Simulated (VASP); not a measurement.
# Cu (Im-3m) in VASP: a series of runs

The runs below take Cu through relaxation of cell and atoms, single point, with PBEsol.

All numbers are computed with VASP 6.6.1; they aren't measurements. Logs are shortened: lines on timing, memory, paths and dates and some standing lists are left out, and cuts for length are marked.

## Step 1: The cell of the first run

The structure is cubic, space group Im-3m (No. 229). The conventional cell has a = 2.870 Å, b = 2.870 Å, c = 2.870 Å, α = 90.00°, β = 90.00°, γ = 90.00°. Cu (site symmetry m-3m) has 14 Cu at 2.49 to 2.87 Å within 3.3 Å.

This isn't the form of Cu at room conditions, which is fcc.

## Step 2: Relaxation of cell and atoms, PBEsol, target pressure 5 GPa, at which the enthalpy is minimised

The input, INCAR:

```
PREC = Accurate ; ENCUT = 600
EDIFF = 1E-7 ; ISMEAR = -1
SIGMA = 0.05 ; LREAL = F
LASPH = T ; NELM = 120
ALGO = Normal ; ISIF = 3
LWAVE = F ; LCHARG = F
GGA = PS ; IBRION = 2
NSW = 80 ; EDIFFG = -0.02
PSTRESS = 50.0 ; GGA_COMPAT = F
NELMIN = 4
```

The input, KPOINTS:

```
regular mesh
0
Gamma
  11 11 11
```

The input, POSCAR:

```
Cu
1.0
    1.4350000000      1.4350000000      1.4350000000
   -1.4350000000      1.4350000000      1.4350000000
   -1.4350000000     -1.4350000000      1.4350000000
Cu
1
Direct
    0.0000000000      0.0000000000      0.0000000000
```

Potentials or basis: VASP PAW PBE potentials, release 64 (Cu).

On the command line:

```console
$ cat potpaw_PBE.64/Cu/POTCAR > POTCAR
$ mpirun -np 1 vasp_std > vasp.out
```

OUTCAR:

```text
PREC = Accurate
   ENCUT = 600
   EDIFF = 1E-7
   ISMEAR = -1
   LREAL = F
   LASPH = T
   NELM = 120
   ISIF = 3
   GGA = PS
   IBRION = 2
   NSW = 80
   EDIFFG = -0.02
   PSTRESS = 50.0
   NELMIN = 4

 ion  position               nearest neighbor table
   1  0.000  0.000  0.000-

  LATTYP: Found a body centered cubic cell.
 ALAT       =     2.8700000000

  Lattice vectors:

 A1 = (   1.4350000000,  -1.4350000000,  -1.4350000000)
 A2 = (   1.4350000000,   1.4350000000,   1.4350000000)
 A3 = (  -1.4350000000,  -1.4350000000,   1.4350000000)

Analysis of symmetry for initial positions (statically):
=====================================================================
 Subroutine PRICEL returns:
 Original cell was already a primitive cell.

 Routine SETGRP: Setting up the symmetry group for a
 body centered cubic supercell.

 Subroutine GETGRP returns: Found 48 space group operations
 (whereof 48 operations were pure point group operations)
 out of a pool of 48 trial point group operations.

The static configuration has the point symmetry O_h .

Analysis of symmetry for dynamics (positions and initial velocities):
=====================================================================
 Subroutine PRICEL returns:
 Original cell was already a primitive cell.

 Routine SETGRP: Setting up the symmetry group for a
 body centered cubic supercell.

 Subroutine GETGRP returns: Found 48 space group operations
 (whereof 48 operations were pure point group operations)
 out of a pool of 48 trial point group operations.

The dynamic configuration has the point symmetry O_h .

 Subroutine INISYM returns: Found 48 space group operations
 (whereof 48 operations are pure point group operations),
 and found     1 'primitive' translations

----------------------------------------------------------------------------------------

                                     Primitive cell

  volume of cell :      11.8200

  direct lattice vectors                    reciprocal lattice vectors
     1.435000000  1.435000000  1.435000000     0.348432056  0.000000000  0.348432056
    -1.435000000  1.435000000  1.435000000    -0.348432056  0.348432056  0.000000000
    -1.435000000 -1.435000000  1.435000000     0.000000000 -0.348432056  0.348432056

  length of vectors
[... 91 lines left out ...]
   NELECT =      11.0000    total number of electrons
   NUPDOWN=      -1.0000    fix difference up-down
   EMIN   =  10.00;   EMAX   =-10.00  energy-range for DOS
   EFERMI =   0.00;   METHOD = LEGACY
   ISMEAR =    -1;   SIGMA  =   0.05  broadening in eV -4-tet -1-fermi 0-gaus
   EFERMI_NEDOS =   21; number of points for ismear=-14 and -15
   IALGO  =     38    algorithm
   IMIX   =      4    mixing-type and parameters
     AMIX     =   0.40;   BMIX     =  1.00
     AMIX_MAG =   1.60;   BMIX_MAG =  1.00
  volume/ion in A,a.u.               =      11.82        79.76
  Fermi-wavevector in a.u.,A,eV,Ry     =   1.598333  3.020411 34.758357  2.554667
  Thomas-Fermi vector in A             =   2.695799
   LORBIT       =      0    0 simple, 1 ext, 2 COOP (PROOUT), +10 PAW based schemes
   GGA     = PS    functional components
   LHFCALC =     F    Hartree Fock is set to
   AEXX    =    0.0000 exact exchange contribution
   IVDW    =     0    specifies the selected vdW correction
   LEPSILON=     F    determine dielectric tensor
   LRPA    =     F    only Hartree local field effects (RPA)
 conjugate gradient relaxation of ions
 non-spin polarized calculation
  energy-cutoff  :      600.00
  volume of cell :       11.82
 maximum number of plane-waves:       410
   NGX =  9   NGY =  9   NGZ =  9

--------------------------------------- Ionic step        1  -------------------------------------------

 number of electron      10.9999996 magnetization

 Free energy of the ion-electron system (eV)
  ---------------------------------------------------
  ext. energy  EPLUGINS =         0.00000000
  ---------------------------------------------------
  free energy    TOTEN  =        -4.26989344 eV

  energy without entropy =       -4.26550571  energy(sigma->0) =       -4.26769958

------------------------ aborting loop because EDIFF is reached ----------------------------------------

  FORCE on cell =-STRESS in cart. coord.  units (eV):
  Direction    XX          YY          ZZ          XY          YZ          ZX
  --------------------------------------------------------------------------------------
  -------------------------------------------------------------------------------------
  Total       -0.3806363     -0.3806363     -0.3806363     -0.0000000     -0.0000000     -0.0000000
  in kB      -51.5946934    -51.5946934    -51.5946934     -0.0000000     -0.0000000     -0.0000000
  external PRESSURE =    -101.5946934 kB  Pullay stress =      50.0000000 kB
[... 61 lines left out ...]
--------------------------------------- Ionic step        3  -------------------------------------------

 number of electron      10.9999997 magnetization

 Free energy of the ion-electron system (eV)
  ---------------------------------------------------
  ext. energy  EPLUGINS =         0.00000000
  ---------------------------------------------------
  free energy    TOTEN  =        -4.27189599 eV

  energy without entropy =       -4.26811718  energy(sigma->0) =       -4.27000659

 E-fermi :   8.1498     XC(G=0): -13.2791

 val. band max:        8.0122276166   @ k =   0.4545   0.0909   0.0909
 cond. band min:       8.1501050704   @ k =   0.4545   0.1818   0.0909
 fundamental gap:      0.1378774538
 Fermi energy:         8.1497801725

 k-point     1 :       0.0000    0.0000    0.0000
  band No.  band energies     occupation
      1      -1.6711      2.00000
      2       4.8987      2.00000
      3       4.8987      2.00000
      4       4.8987      2.00000
      5       6.0193      2.00000
      6       6.0193      2.00000
      7      33.8553      0.00000
      8      33.8553      0.00000
      9      33.8553      0.00000
[... 265 lines left out ...]
 k-point    24 :       0.4545    0.1818    0.0909
  band No.  band energies     occupation
      1       3.1476      2.00000
      2       4.4122      2.00000
      3       4.7954      2.00000
      4       5.7678      2.00000
      5       6.4741      2.00000
      6       8.1501      0.99675
      7      15.4841      0.00000
      8      21.5768      0.00000
      9      27.4893      0.00000

 [... further k-points ...]

------------------------ aborting loop because EDIFF is reached ----------------------------------------

  FORCE on cell =-STRESS in cart. coord.  units (eV):
  Direction    XX          YY          ZZ          XY          YZ          ZX
  --------------------------------------------------------------------------------------
  -------------------------------------------------------------------------------------
  Total        0.3421642      0.3421642      0.3421642     -0.0000000      0.0000000     -0.0000000
  in kB       49.4244318     49.4244318     49.4244318     -0.0000000      0.0000000     -0.0000000
  external PRESSURE =      -0.5755682 kB  Pullay stress =      50.0000000 kB
[... 20 lines left out ...]
  energy  without entropy=       -4.2681171846  energy(sigma->0) =       -4.27000659

  enthalpy is  TOTEN    =        -3.9257471435 eV   P V=        0.3461488468

 reached required accuracy - stopping structural energy minimisation
```

CONTCAR:

```text
Cu
   1.00000000000000
     1.4049078050806338    1.4049078050806338    1.4049078050806338
    -1.4049078050806338    1.4049078050806338    1.4049078050806338
    -1.4049078050806338   -1.4049078050806338    1.4049078050806338
  Cu
     1
Direct
     0.0000000000000000    0.0000000000000000    0.0000000000000000

  0.00000000E+00  0.00000000E+00  0.00000000E+00
```

Wall time 11 s (1 thread of Intel Xeon 8481C, shared host); peak memory 0.13 GiB.

What came out:

```yaml
Free_energy: -4.2719 eV
Relaxed_volume: 11.09 Å³/atom
Relaxed_cell: a = 2.433 Å, b = 2.433 Å, c = 2.433 Å, α = 70.53°, β = 109.47°, γ = 70.53°
Space_group_after_relaxing_to_0.1_Å: Im-3m (No. 229)
Energy_change_on_relaxing_the_run_minimises_the_enthalpy: -2.0 meV/atom
Ionic_steps: 3
Pressure_after_relaxing: 4.9 GPa
Band_gap_on_the_k_mesh: zero (an odd number of electrons rules out a gap without spin polarisation)
```

Step by step:
| step | energy change (eV) | largest force (eV/Å) | pressure (GPa) | volume (Å³) |
| --- | --- | --- | --- | --- |
| 1 | 0.0000 | 0.0000 | -5.16 | 11.82 |
| 2 | 0.0285 | 0.0000 | 14.72 | 10.58 |
| 3 | -0.0020 | 0.0000 | 4.94 | 11.09 |

Final structure:
```
CELL_PARAMETERS angstrom
1.40491 1.40491 1.40491
-1.40491 1.40491 1.40491
-1.40491 -1.40491 1.40491
ATOMIC_POSITIONS crystal
Cu 0.00000 0.00000 0.00000
```

Caveat: the cell is relaxed towards a set pressure, so the run minimises the enthalpy, not the energy; the PAW data sets were made with another functional, which shifts forces and pressure a little.

## Step 3: Single point, PBEsol

This run uses another cell than the first one, of 10.33 Å³/atom.

The input, INCAR:

```
SYSTEM = Cu
PREC = Accurate ; ENCUT = 600
EDIFF = 1E-6 ; ISMEAR = -1
SIGMA = 0.05 ; LREAL = .FALSE.
LASPH = .TRUE. ; NELM = 120
ALGO = Normal ; ISIF = 2
LWAVE = .FALSE. ; LCHARG = .FALSE.
GGA = PS ; NBANDS = 12
GGA_COMPAT = .FALSE.
```

The input, KPOINTS:

```
regular mesh
0
G
  11 11 11
  0 0 0
```

The input, POSCAR:

```
Cu
1.0
    1.3719489188      1.3719489188      1.3719489188
   -1.3719489188      1.3719489188      1.3719489188
   -1.3719489188     -1.3719489188      1.3719489188
Cu
1
Direct
    0.0000000000      0.0000000000      0.0000000000
```

Potentials or basis: VASP PAW PBE potentials, release 64 (Cu).

On the command line:

```console
$ cat potpaw_PBE.64/Cu/POTCAR > POTCAR
$ mpirun -np 1 vasp_std > vasp.out
```

Run time: 5.8 s. Hardware: 1 thread of Intel Xeon 8481C, shared host; peak memory 0.13 GiB.

The run converged. Its results:

```
Free energy            : -4.2125 eV
Pressure               : 20.8 GPa
Band gap on the k mesh : zero (an odd number of electrons rules out a gap without spin polarisation)
```

Levels at points of the mesh, in eV from the Fermi level:
```tsv
k point	band 2	band 3	band 4	band 5	band 6	band 7	band 8	band 9
(0.00, 0.00, 0.00)	-3.52	-3.52	-3.52	-2.28	-2.28	26.38	26.38	26.38
```

Caveat: the cell stands under pressure; the PAW data sets were made with another functional, which shifts forces and pressure a little.

The gap in the log of VASP goes by the Fermi energy; the results here count the filled bands.